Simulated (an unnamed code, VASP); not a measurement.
**WS2 in VASP and in the unnamed code**

INCAR

```
SYSTEM = WS2
ALGO = Normal
EDIFF = 1E-8
ENCUT = 400
GGA = PS
GGA_COMPAT = .False.
ISIF = 2
ISMEAR = -1
LASPH = .True.
LCHARG = .False.
LEFG = .True.
LREAL = .False.
LWAVE = .False.
NBANDS = 20
NELM = 120
PREC = Accurate
SIGMA = 0.03
```

File KPOINTS:

```
k-points
0
Gamma
  15 15 15
  0 0 0
```

Contents of POSCAR:

```
WS2
1.0
    1.5632103805      0.9025199339      6.1633300000
   -1.5632103805      0.9025199339      6.1633300000
    0.0000000000     -1.8050398679      6.1633300000
W S
1 2
Direct
    0.0000000000      0.0000000000      0.0000000000
    0.7503000000      0.7503000000      0.7503000000
    0.5810000000      0.5810000000      0.5810000000
```

Input for the unnamed code:

```yaml
crystal:
  lattice:
    - [1.5632103805, 0.9025199339, 6.16333]
    - [-1.5632103805, 0.9025199339, 6.16333]
    - [0.0, -1.8050398679, 6.16333]
  atoms:
    - { symbol: W, position: [0.0, 0.0, 0.0] }
    - { symbol: S, position: [0.7503, 0.7503, 0.7503] }
    - { symbol: S, position: [0.581, 0.581, 0.581] }
kpoints:
  mp_grid: { grid: [15, 15, 15] }
scf:
  occupations: { method: fermi_dirac, width: 0.03 }
hamiltonian:
  xc: pbesol
  pseudopotentials: { kind: all_electron, datasets: crystal }
output:
  forces: true
  stress: true
  eigenvalues: true
  efg: { contact_densities: true }
```

Change from the starting cell: equal xx and yy strain of -1 %, crystal datasets.

Alike in both runs: task electric field gradients; functional PBEsol; k mesh 15 × 15 × 15; occupations fermi-dirac, width 0.03 eV; no spin polarisation.

|  | VASP | unnamed code |
| --- | --- | --- |
| version | VASP 6.6.1 | unnamed code |
| potentials or method | VASP PAW PBE potentials, release 64 (W_sv, S), cutoff 400 eV | all-electron PAW with datasets made for the crystal, scalar-relativistic |

VASP gave:

| Item | Value |
| --- | --- |
| pressure (GPa) | 2.9 |
| traceless stress, the component that is largest in VASP (GPa) | -0.31 |
| rms of the force components (eV/Å) | 0.272 |
| size of Vzz on the site where it differs most (V/Å²) | 152.9 |

Task: What did the unnamed code give for the same quantities?

Result: Pressure (GPa): 2.8; traceless stress, the component that is largest in VASP (GPa): -0.36; rms of the force components (eV/Å): 0.268; size of Vzz on the site where it differs most (V/Å²): 166.2.

VASP's potentials were made for PBE, not for PBEsol. Atom by atom the forces differ by 0.010 eV/Å (rms over components). The unnamed code ran all-electron here, and VASP with PAW potentials.

Neither program's run includes spin-orbit coupling.

How long it took:

|  | VASP | unnamed code |
| --- | --- | --- |
| wall time | not given | 138 s |
| run on | 1 core | 1 thread |
| processor | virtual AMD Turin | AMD EPYC 7R43 (Zen 3) |
| launch command | `mpirun -np 1 vasp_std > vasp.out` | `dft run input.yaml --threads 1 --pin off --max-ram 4096MiB --backend cpu --events-out ev --progress --plain --runs-dir out` |

Each time is that of a single run on a host shared with other jobs, which can slow it. A time includes anything else that the run computed. The unnamed code was a development build.
